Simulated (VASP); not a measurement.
# As in VASP: single point with PBE+D4

Aim: the single point of As with PBE+D4.

All numbers are computed with VASP 6.6.1; they aren't measurements. Logs are shortened: lines on timing, memory, paths and dates and some standing lists are left out, and cuts for length are marked.

## Step 1: The cell of the first run

The cell holds a sheet with vacuum, 2 atoms: a = 3.566 Å, b = 3.566 Å, c = 26.600 Å, α = 90.00°, β = 90.00°, γ = 120.00°.

## Step 2: Single point, PBE+D4

The input, INCAR:

```
ALGO     = Normal         # electronic algorithm
DIPOL    = 0.5 0.5 0.289
EDIFF    = 1E-6           # SCF threshold, eV
ENCUT    = 400            # plane-wave cutoff, eV
GGA      = PE             # functional
GGA_COMPAT= F            
IDIPOL   = 3            
ISIF     = 2              # what is computed and relaxed
ISMEAR   = 0              # smearing method
IVDW     = 13             # dispersion correction
LASPH    = T              # aspherical terms in the spheres
LCHARG   = F              # write CHGCAR
LDIPOL   = T            
LREAL    = F              # projectors in reciprocal space
LWAVE    = F              # write WAVECAR
NBANDS   = 12             # bands
NELM     = 120            # most SCF steps
NELMDL   = -8           
PREC     = Accurate       # precision mode
SIGMA    = 0.03           # smearing width, eV
```

The input, KPOINTS:

```
k-points
0
Gamma
  12 12 1
```

The input, POSCAR:

```
As
1.0
    3.5655719393      0.0000000000      0.0000000000
   -1.7827859697      3.0878758785      0.0000000000
    0.0000000000      0.0000000000     26.6000000028
As
2
Direct
    0.3333333333      0.6666666667      0.2631778898
    0.6666666667      0.3333333333      0.3157694786
```

Potentials or basis: VASP PAW PBE potentials, release 64 (As).

Launch:

```console
$ cat potpaw_PBE.64/As/POTCAR > POTCAR
$ mpirun -np 1 vasp_std > vasp.out
```

OUTCAR:

```text
EDIFF = 1E-6
   ENCUT = 400
   GGA = PE
   ISIF = 2
   ISMEAR = 0
   IVDW = 13
   LASPH = T
   LREAL = F
   NELM = 120
   NELMDL = -8
   PREC = Accurate

 ion  position               nearest neighbor table
   1  0.333  0.667  0.263-   2 2.49   2 2.49   2 2.49
   2  0.667  0.333  0.316-   1 2.49   1 2.49   1 2.49

  LATTYP: Found a hexagonal cell.
 ALAT       =     3.5655719393
 C/A-ratio  =     7.4602337172

  Lattice vectors:

 A1 = (   3.5655719393,   0.0000000000,   0.0000000000)
 A2 = (  -1.7827859697,   3.0878758785,   0.0000000000)
 A3 = (   0.0000000000,   0.0000000000,  26.6000000028)

Analysis of symmetry for initial positions (statically):
=====================================================================
 Subroutine PRICEL returns:
 Original cell was already a primitive cell.

 Routine SETGRP: Setting up the symmetry group for a
 hexagonal supercell.

 Subroutine GETGRP returns: Found 12 space group operations
 (whereof  6 operations were pure point group operations)
 out of a pool of 24 trial point group operations.

The static configuration has the point symmetry C_3v.
 The point group associated with its full space group is D_3d.

Analysis of symmetry for dynamics (positions and initial velocities):
=====================================================================
 Subroutine PRICEL returns:
 Original cell was already a primitive cell.

 Routine SETGRP: Setting up the symmetry group for a
 hexagonal supercell.

 Subroutine GETGRP returns: Found 12 space group operations
 (whereof  6 operations were pure point group operations)
 out of a pool of 24 trial point group operations.

The dynamic configuration has the point symmetry C_3v.
 The point group associated with its full space group is D_3d.

 Subroutine INISYM returns: Found 12 space group operations
 (whereof  6 operations are pure point group operations),
 and found     1 'primitive' translations

----------------------------------------------------------------------------------------

                                     Primitive cell

  volume of cell :     292.8672

  direct lattice vectors                    reciprocal lattice vectors
     3.565571939  0.000000000  0.000000000     0.280459914  0.161923607  0.000000000
    -1.782785970  3.087875878  0.000000000     0.000000000  0.323847214  0.000000000
     0.000000000  0.000000000 26.600000003     0.000000000  0.000000000  0.037593985

  length of vectors
     3.565571939  3.565571939 26.600000003     0.323847214  0.323847214  0.037593985

  position of ions in fractional coordinates (direct lattice)
     0.333333333  0.666666667  0.263177890
[... 92 lines left out ...]
     AMIX_MAG =   1.60;   BMIX_MAG =  1.00
  volume/ion in A,a.u.               =     146.43       988.18
  Fermi-wavevector in a.u.,A,eV,Ry     =   0.531110  1.003653  3.837904  0.282078
  Thomas-Fermi vector in A             =   1.553983
   LORBIT       =      0    0 simple, 1 ext, 2 COOP (PROOUT), +10 PAW based schemes
   GGA     = PE    functional components
   LHFCALC =     F    Hartree Fock is set to
   AEXX    =    0.0000 exact exchange contribution
   IVDW    =    13    specifies the selected vdW correction
   LEPSILON=     F    determine dielectric tensor
   LRPA    =     F    only Hartree local field effects (RPA)
 non-spin polarized calculation
 Gauss-broadening in eV      SIGMA  =   0.03
  energy-cutoff  :      400.00
  volume of cell :      292.87
 maximum number of plane-waves:      5360
 NGX is ok and might be reduce to    24

 dipolmoment           0.000000      0.000000     -0.000005 electrons x Angstroem

 number of electron      10.0000000 magnetization

 dipolmoment           0.000000      0.000000      0.000000 electrons x Angstroem

 Free energy of the ion-electron system (eV)
  ---------------------------------------------------
  ext. energy  EPLUGINS =         0.00000000
  ---------------------------------------------------
  free energy    TOTEN  =        -9.32667753 eV

  energy without entropy =       -9.32667753  energy(sigma->0) =       -9.32667753

 E-fermi :  -3.6459     XC(G=0):  -1.9882

 val. band max:       -3.8253426981   @ k =   0.0000   0.0000   0.0000
 cond. band min:      -2.2893419894   @ k =   0.3333   0.0000   0.0000
 fundamental gap:      1.5360007087
 Fermi energy:        -3.6459445175

 k-point     1 :       0.0000    0.0000    0.0000
  band No.  band energies     occupation
      1     -17.5439      2.00000
      2     -11.1310      2.00000
      3      -4.5466      2.00000
      4      -3.8253      2.00000
      5      -3.8253      2.00000
      6      -1.7754      0.00000
      7      -0.3065      0.00000
      8      -0.3065      0.00000
      9       0.9177      0.00000
     10       1.1758      0.00000
     11       1.6066      0.00000
     12       1.9090      0.00000
[... 256 lines left out ...]
 k-point    19 :       0.3333    0.3333    0.0000
  band No.  band energies     occupation
      1     -13.8788      2.00000
      2     -13.8788      2.00000
      3      -8.3721      2.00000
      4      -5.9331      2.00000
      5      -5.9331      2.00000
      6      -1.9637      0.00000
      7       0.7017      0.00000
      8       0.7017      0.00000
      9       4.2006      0.00000
     10       5.1542      0.00000
     11       5.1542      0.00000
     12       5.9274      0.00000

------------------------ aborting loop because EDIFF is reached ----------------------------------------

 vacuum level on the upper side and lower side of the slab       (xc-potential included)        -0.008        -0.008

  DFT-D4 for vdW energy calculation

  Edisp (eV):   -0.49514

  FORCE on cell =-STRESS in cart. coord.  units (eV):
  Direction    XX          YY          ZZ          XY          YZ          ZX
  --------------------------------------------------------------------------------------
  -------------------------------------------------------------------------------------
  Total       0.07385     0.07385     0.11634    -0.00000     0.00000     0.00000
  in kB       0.40400     0.40400     0.63645    -0.00000     0.00000     0.00000
  external pressure =        0.48 kB  Pullay stress =        0.00 kB

 VOLUME and BASIS-vectors are now :
 -----------------------------------------------------------------------------
  energy-cutoff  :      400.00
  volume of cell :      292.87
      direct lattice vectors                 reciprocal lattice vectors
     3.565571939  0.000000000  0.000000000     0.280459914  0.161923607  0.000000000
    -1.782785970  3.087875878  0.000000000     0.000000000  0.323847214  0.000000000
     0.000000000  0.000000000 26.600000003     0.000000000  0.000000000  0.037593985

 POSITION                                       TOTAL-FORCE (eV/Angst)
 -----------------------------------------------------------------------------------
     -0.00000      2.05858      7.00053        -0.000000      0.000000     -0.081067
      1.78279      1.02929      8.39947         0.000000     -0.000000      0.081067
 -----------------------------------------------------------------------------------
    total drift:                                0.000000     -0.000000      0.000003

  FREE ENERGIE OF THE ION-ELECTRON SYSTEM (eV)
  ---------------------------------------------------
  free  energy   TOTEN  =        -9.8218217872 eV

  energy  without entropy=       -9.8218217872  energy(sigma->0) =       -9.82182179

 vacuum level on the upper side and lower side of the slab         1.433         1.433
```

OSZICAR:

```text
N       E                     dE             d eps       ncg     rms          rms(c)
DAV:   1     0.587023674019E+02    0.58702E+02   -0.25597E+03   456   0.440E+02
DAV:   2    -0.361655736629E+01   -0.62319E+02   -0.55926E+02   744   0.861E+01
DAV:   3    -0.930806019444E+01   -0.56915E+01   -0.56816E+01   664   0.347E+01
[... 14 lines left out ...]
DAV:  18    -0.932665542777E+01   -0.12879E-04   -0.39334E-07   656   0.135E-03    0.479E-04
DAV:  19    -0.932666981138E+01   -0.14384E-04   -0.61020E-07   596   0.186E-03    0.315E-04
DAV:  20    -0.932667573385E+01   -0.59225E-05   -0.22820E-07   548   0.938E-04    0.298E-04
DAV:  21    -0.932667696421E+01   -0.12304E-05   -0.20199E-08   508   0.302E-04    0.136E-04
DAV:  22    -0.932667753273E+01   -0.56852E-06   -0.12012E-08   484   0.236E-04
   1 F= -.98218218E+01 E0= -.98218218E+01  d E =-.693358E-19
```

It used 83 s of CPU time on 1 thread of Intel Xeon 8481C, with other jobs on the host.

What came out:

```
Free energy                : -9.8218 eV
Largest force              : 0.081 eV/Å
Band gap on the k mesh     : 1.54 eV (least direct gap 2.05 eV)
Dispersion energy per atom : -0.248 eV
```

Forces in eV/Å, atoms in the order of the input:
```
As   0.000  0.000 -0.081
As   0.000  0.000  0.081
```
